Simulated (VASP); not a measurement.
# Y (R-3m) in VASP: notebook

The runs below take Y through single point, with r2SCAN.

Everything below comes from runs of VASP 6.6.1. Logs are shortened: lines on timing, memory, paths and dates and some standing lists are left out, and cuts for length are marked.

### Step 1. The cell of the first run

Symmetry: R-3m, No. 166, trigonal system. The conventional cell has a = 4.167 Å, b = 4.167 Å, c = 6.124 Å, α = 90.00°, β = 90.00°, γ = 120.00°. Within 4.2 Å of Y (site symmetry -3m) lie 12 Y at 3.15 to 4.17 Å.

### Step 2. Single point, r2SCAN

Contents of POSCAR:

```
Y
1.0
   -0.7856782099      2.1606150773      2.1606150773
    2.1606150773     -0.7856782099      2.1606150773
    2.1606150773      2.1606150773     -0.7856782099
Y
1
Direct
    0.0000000000      0.0000000000      0.0000000000
```

Contents of INCAR.step1:

```
ALGO = Normal
EDIFF = 1E-4
ENCUT = 520
GGA = PE
ISMEAR = 0
LASPH = True
LCHARG = False
LREAL = False
LWAVE = True
NBANDS = 12
NELM = 60
PREC = Accurate
SIGMA = 0.15
```

Contents of INCAR.step2:

```
ALGO = Normal
EDIFF = 1E-7
ENCUT = 520
ISIF = 2
ISMEAR = 0
ISTART = 1
LASPH = True
LCHARG = False
LMIXTAU = True
LREAL = False
LWAVE = False
METAGGA = R2SCAN
NBANDS = 12
NELM = 60
PREC = Accurate
SIGMA = 0.15
```

Contents of KPOINTS:

```
k-points
0
Gamma
  18 18 18
```

Potentials or basis: VASP PAW PBE potentials, release 64 (Y_sv).

Launch:

```sh
$ cat potpaw_PBE.64/Y_sv/POTCAR > POTCAR
$ cp INCAR.step1 INCAR
$ mpirun -np 1 vasp_std > vasp.out
$ cp INCAR.step2 INCAR
$ mpirun -np 1 vasp_std > vasp.out
```

OUTCAR:

```text
EDIFF = 1E-7
   ENCUT = 520
   ISIF = 2
   ISMEAR = 0
   ISTART = 1
   LASPH = True
   LREAL = False
   METAGGA = R2SCAN
   NELM = 60
   PREC = Accurate

 ion  position               nearest neighbor table
   1  0.000  0.000  0.000-

  LATTYP: Found a trigonal (rhomboedric) cell.
 ALAT       =     3.1549651779
 COS(alpha) =     0.1279069768

  Lattice vectors:

 A1 = (  -0.7856782099,   2.1606150773,   2.1606150773)
 A2 = (   2.1606150773,  -0.7856782099,   2.1606150773)
 A3 = (   2.1606150773,   2.1606150773,  -0.7856782099)

Analysis of symmetry for initial positions (statically):
=====================================================================
 Subroutine PRICEL returns:
 Original cell was already a primitive cell.

 Routine SETGRP: Setting up the symmetry group for a
 trigonal (rhombohedral) supercell.

 Subroutine GETGRP returns: Found 12 space group operations
 (whereof 12 operations were pure point group operations)
 out of a pool of 12 trial point group operations.

The static configuration has the point symmetry D_3d.

Analysis of symmetry for dynamics (positions and initial velocities):
=====================================================================
 Subroutine PRICEL returns:
 Original cell was already a primitive cell.

 Routine SETGRP: Setting up the symmetry group for a
 trigonal (rhombohedral) supercell.

 Subroutine GETGRP returns: Found 12 space group operations
 (whereof 12 operations were pure point group operations)
 out of a pool of 12 trial point group operations.

The dynamic configuration has the point symmetry D_3d.

 Subroutine INISYM returns: Found 12 space group operations
 (whereof 12 operations are pure point group operations),
 and found     1 'primitive' translations

----------------------------------------------------------------------------------------

                                     Primitive cell

  volume of cell :      30.6909

  direct lattice vectors                    reciprocal lattice vectors
    -0.785678210  2.160615077  2.160615077    -0.131992592  0.207416931  0.207416931
     2.160615077 -0.785678210  2.160615077     0.207416931 -0.131992592  0.207416931
     2.160615077  2.160615077 -0.785678210     0.207416931  0.207416931 -0.131992592

  length of vectors
     3.154965178  3.154965178  3.154965178     0.321660708  0.321660708  0.321660708

  position of ions in fractional coordinates (direct lattice)
     0.000000000  0.000000000  0.000000000

  ion indices of the primitive-cell ions
   primitive index   ion index
                 1           1

----------------------------------------------------------------------------------------

 KPOINTS: k-points

Automatic generation of k-mesh.
 Grid dimensions read from file:
 generate k-points for:   18   18   18

 Generating k-lattice:

  Cartesian coordinates                     Fractional coordinates (reciprocal lattice)
    -0.007332922  0.011523163  0.011523163     0.055555556  0.000000000 -0.000000000
     0.011523163 -0.007332922  0.011523163     0.000000000  0.055555556 -0.000000000
     0.011523163  0.011523163 -0.007332922     0.000000000  0.000000000  0.055555556

  Length of vectors
     0.017870039  0.017870039  0.017870039

  Shift w.r.t. Gamma in fractional coordinates (k-lattice)
     0.000000000  0.000000000  0.000000000

 Subroutine IBZKPT returns following result:
 ===========================================

 Found    580 irreducible k-points:

 Following reciprocal coordinates:
            Coordinates               Weight
  0.000000  0.000000  0.000000      1.000000
  0.055556  0.000000  0.000000      6.000000
  0.111111  0.000000  0.000000      6.000000
  0.166667 -0.000000 -0.000000      6.000000
  0.222222  0.000000  0.000000      6.000000
  0.277778  0.000000  0.000000      6.000000
[... 16 lines left out ...]
 -0.277778  0.055556  0.000000     12.000000
 -0.222222  0.055556 -0.000000     12.000000
 [... further k-points ...]
   k-points           NKPTS =    580   k-points in BZ     NKDIM =    580   number of bands    NBANDS=     12
   number of dos      NEDOS =    301   number of ions     NIONS =      1
   total plane-waves  NPLWV =  13824
   dimension x,y,z NGX =    24 NGY =   24 NGZ =   24
   dimension x,y,z NGXF=    48 NGYF=   48 NGZF=   48
   ions per type =               1
   NGX,Y,Z   is equivalent  to a cutoff of  12.65, 12.65, 12.65 a.u.
   NGXF,Y,Z  is equivalent  to a cutoff of  25.29, 25.29, 25.29 a.u.
 SYSTEM =  unknown system
   PREC   = accura    normal or accurate (medium, high low for compatibility)
   ISTART =      1    job   : 0-new  1-cont  2-samecut
   ICHARG =      0    charge: 1-file 2-atom 10-const
   ISPIN  =      1    spin polarized calculation?
   LNONCOLLINEAR =      F non collinear calculations
   LSORBIT =      F    spin-orbit coupling
   LASPH  =      T    aspherical Exc in radial PAW
   ENCUT  =  520.0 eV  38.22 Ry    6.18 a.u.   5.87  5.87  5.87*2*pi/ulx,y,z
   NELM   =     60;   NELMIN=  2; NELMDL=  0     # of ELM steps
   EDIFF  = 0.1E-06   stopping-criterion for ELM
   LREAL  =      F    real-space projection
   EDIFFG = 0.1E-05   stopping-criterion for IOM
   NSW    =      0    number of steps for IOM
   IBRION =     -1    ionic relax: 0-MD 1-quasi-New 2-CG
   NFREE  =      0    steps in history (QN), initial steepest desc. (CG)
   ISIF   =      2    stress and relaxation
   ISYM   =      2    0-nonsym 1-usesym 2-fastsym
   POTIM  = 0.5000    time-step for ionic-motion
   TEBEG  =    0.0;   TEEND  =   0.0 temperature during run
   PSTRESS=    0.0 pullay stress
   NELECT =      11.0000    total number of electrons
   NUPDOWN=      -1.0000    fix difference up-down
   EMIN   =  10.00;   EMAX   =-10.00  energy-range for DOS
   EFERMI =   0.00;   METHOD = LEGACY
   ISMEAR =     0;   SIGMA  =   0.15  broadening in eV -4-tet -1-fermi 0-gaus
   EFERMI_NEDOS =   21; number of points for ismear=-14 and -15
   IALGO  =     38    algorithm
   IMIX   =      4    mixing-type and parameters
     AMIX     =   0.40;   BMIX     =  1.00
     AMIX_MAG =   1.60;   BMIX_MAG =  1.00
  volume/ion in A,a.u.               =      30.69       207.11
  Fermi-wavevector in a.u.,A,eV,Ry     =   1.162883  2.197530 18.399114  1.352297
  Thomas-Fermi vector in A             =   2.299439
   LORBIT       =      0    0 simple, 1 ext, 2 COOP (PROOUT), +10 PAW based schemes
   METAGGA = R2SCAN    functional components
   LHFCALC =     F    Hartree Fock is set to
   AEXX    =    0.0000 exact exchange contribution
   IVDW    =     0    specifies the selected vdW correction
   LEPSILON=     F    determine dielectric tensor
   LRPA    =     F    only Hartree local field effects (RPA)
 non-spin polarized calculation
 Gauss-broadening in eV      SIGMA  =   0.15
  energy-cutoff  :      520.00
  volume of cell :       30.69
 maximum number of plane-waves:       848
   NGX = 11   NGY = 11   NGZ = 11

 number of electron      10.9999999 magnetization

 Free energy of the ion-electron system (eV)
  ---------------------------------------------------
  ext. energy  EPLUGINS =         0.00000000
  ---------------------------------------------------
  free energy    TOTEN  =       -19.47801937 eV

  energy without entropy =      -19.44916685  energy(sigma->0) =      -19.46359311

 E-fermi :   3.4968     XC(G=0): -10.3159

 val. band max:        3.4967491919   @ k =   0.5000   0.5000   0.3889
 cond. band min:       3.4993832563   @ k =  -0.3333   0.2222   0.0000
 fundamental gap:      0.0026340644
 Fermi energy:         3.4967843631

 k-point     1 :       0.0000    0.0000    0.0000
  band No.  band energies     occupation
      1     -40.9596      2.00000
      2     -19.8600      2.00000
      3     -19.8600      2.00000
      4     -19.7800      2.00000
      5      -1.4561      2.00000
      6       3.0140      1.99999
      7       3.0140      1.99999
      8       9.2311      0.00000
      9       9.2311      0.00000
     10       9.2672      0.00000
     11      13.7927      0.00000
     12      15.5466      0.00000

 k-point     2 :       0.0556    0.0000    0.0000
  band No.  band energies     occupation
      1     -40.9564      2.00000
      2     -19.8822      2.00000
      3     -19.8576      2.00000
      4     -19.7877      2.00000
      5      -1.3834      2.00000
      6       3.0348      1.99999
      7       3.0703      1.99994
      8       9.1006      0.00000
      9       9.1178      0.00000
     10       9.2501      0.00000
     11      13.9173      0.00000
     12      15.2992      0.00000

 k-point     3 :       0.1111    0.0000    0.0000
  band No.  band energies     occupation
      1     -40.9472      2.00000
      2     -19.9628      2.00000
      3     -19.8506      2.00000
      4     -19.7921      2.00000
      5      -1.1724      2.00000
      6       3.0949      1.99985
      7       3.2290      1.98843
      8       8.7638      0.00000
      9       8.7863      0.00000
     10       9.2617      0.00000
     11      13.9892      0.00000
     12      14.9482      0.00000

 k-point     4 :       0.1667   -0.0000   -0.0000
  band No.  band energies     occupation
      1     -40.9330      2.00000
      2     -20.0960      2.00000
      3     -19.8399      2.00000
      4     -19.7863      2.00000
      5      -0.8418      2.00000
      6       3.1873      1.99648
      7       3.4568      1.29382
      8       8.3303      0.00000
      9       8.3904      0.00000
     10       9.2824      0.00000
     11      13.3859      0.00000
     12      15.2475      0.00000

 k-point     5 :       0.2222    0.0000    0.0000
  band No.  band energies     occupation
      1     -40.9154      2.00000
      2     -20.2589      2.00000
      3     -19.8268      2.00000
      4     -19.7757      2.00000
      5      -0.4177      2.00000
      6       3.3004      1.93592
      7       3.6914      0.06650
      8       7.8932      0.00000
      9       8.0364      0.00000
     10       9.3095      0.00000
     11      12.6239      0.00000
     12      15.7664      0.00000
[... 228 lines left out ...]
      1     -40.8611      2.00000
      2     -20.7075      2.00000
      3     -19.8087      2.00000
      4     -19.7516      2.00000
      5       1.1888      2.00000
      6       3.6184      0.25136
      7       3.7786      0.00789
      8       7.1333      0.00000
      9       7.2767      0.00000
     10       9.2442      0.00000
     11      11.9954      0.00000
     12      14.9701      0.00000

 k-point    22 :      -0.3333    0.0556    0.0000
  band No.  band energies     occupation
      1     -40.8755      2.00000
      2     -20.5845      2.00000
      3     -19.8207      2.00000
      4     -19.7618      2.00000
      5       0.6958      2.00000
      6       3.5595      0.55457
      7       3.8929      0.00019
      8       7.3195      0.00000
      9       7.5196      0.00000
     10       9.2020      0.00000
     11      11.8073      0.00000
     12      15.4759      0.00000

 k-point    23 :      -0.2778    0.0556    0.0000
  band No.  band energies     occupation
      1     -40.8931      2.00000
      2     -20.4298      2.00000
      3     -19.8346      2.00000
      4     -19.7741      2.00000
      5       0.1852      2.00000
      6       3.4576      1.28810
      7       3.8657      0.00051
      8       7.5715      0.00000
      9       7.8326      0.00000
     10       9.1609      0.00000
     11      11.9827      0.00000
     12      15.9095      0.00000

 k-point    24 :      -0.2222    0.0556   -0.0000
  band No.  band energies     occupation
      1     -40.9118      2.00000
      2     -20.2609      2.00000
      3     -19.8487      2.00000
      4     -19.7866      2.00000
      5      -0.3015      2.00000
      6       3.3431      1.85258
      7       3.6968      0.05933
      8       7.9025      0.00000
      9       8.1964      0.00000
     10       9.1285      0.00000
     11      12.5141      0.00000
     12      15.6100      0.00000

 [... further k-points ...]

------------------------ aborting loop because EDIFF is reached ----------------------------------------

  FORCE on cell =-STRESS in cart. coord.  units (eV):
  Direction    XX          YY          ZZ          XY          YZ          ZX
  --------------------------------------------------------------------------------------
  -------------------------------------------------------------------------------------
  Total        0.8490157      0.8490157      0.8490157      0.5865565      0.5865565      0.5865565
  in kB       44.3217752     44.3217752     44.3217752     30.6204288     30.6204288     30.6204288
  external PRESSURE =      44.3217752 kB  Pullay stress =       0.0000000 kB

 VOLUME and BASIS-vectors are now :
 -----------------------------------------------------------------------------
  energy-cutoff  :      520.00
  volume of cell :       30.69
      direct lattice vectors                 reciprocal lattice vectors
    -0.785678210  2.160615077  2.160615077    -0.131992592  0.207416931  0.207416931
     2.160615077 -0.785678210  2.160615077     0.207416931 -0.131992592  0.207416931
     2.160615077  2.160615077 -0.785678210     0.207416931  0.207416931 -0.131992592

 POSITION                                       TOTAL-FORCE (eV/Angst)
 -----------------------------------------------------------------------------------
      0.00000      0.00000      0.00000        -0.000000     -0.000000      0.000000
 -----------------------------------------------------------------------------------
    total drift:                                0.000000      0.000000     -0.000000

  FREE ENERGIE OF THE ION-ELECTRON SYSTEM (eV)
  ---------------------------------------------------
  free  energy   TOTEN  =       -19.4780193730 eV

  energy  without entropy=      -19.4491668488  energy(sigma->0) =      -19.46359311
```

Wall time 5.7 min (1 thread of Intel Xeon Platinum 8488C (Sapphire Rapids), shared host); peak memory 0.34 GiB.

What came out:

- Free energy: -19.4780 eV
- Pressure: 4.4 GPa
- Band gap on the k mesh: zero (an odd number of electrons rules out a gap without spin polarisation)

Levels at points of the mesh, in eV from the Fermi level:
| k point | band 1 | band 2 | band 3 | band 4 | band 5 | band 6 | band 7 | band 8 | band 9 | band 10 |
| --- | --- | --- | --- | --- | --- | --- | --- | --- | --- | --- |
| (0.00, 0.00, 0.00) | -44.46 | -23.36 | -23.36 | -23.28 | -4.95 | -0.48 | -0.48 | 5.73 | 5.73 | 5.77 |
| (0.50, 0.00, 0.00) | -44.35 | -24.31 | -23.28 | -23.23 | -1.82 | -0.05 | 0.17 | 3.39 | 3.64 | 5.91 |
| (0.50, 0.50, 0.00) | -44.25 | -24.26 | -24.05 | -23.18 | -2.39 | 0.05 | 3.31 | 3.97 | 4.24 | 5.26 |
| (0.50, 0.50, 0.50) | -44.15 | -24.22 | -23.91 | -23.91 | -1.72 | -0.28 | -0.28 | 5.26 | 7.76 | 7.76 |

Caveat: the cell stands under pressure; the PAW data sets were made with another functional, which shifts forces and pressure a little.

(Continued in part 2 of 3.)
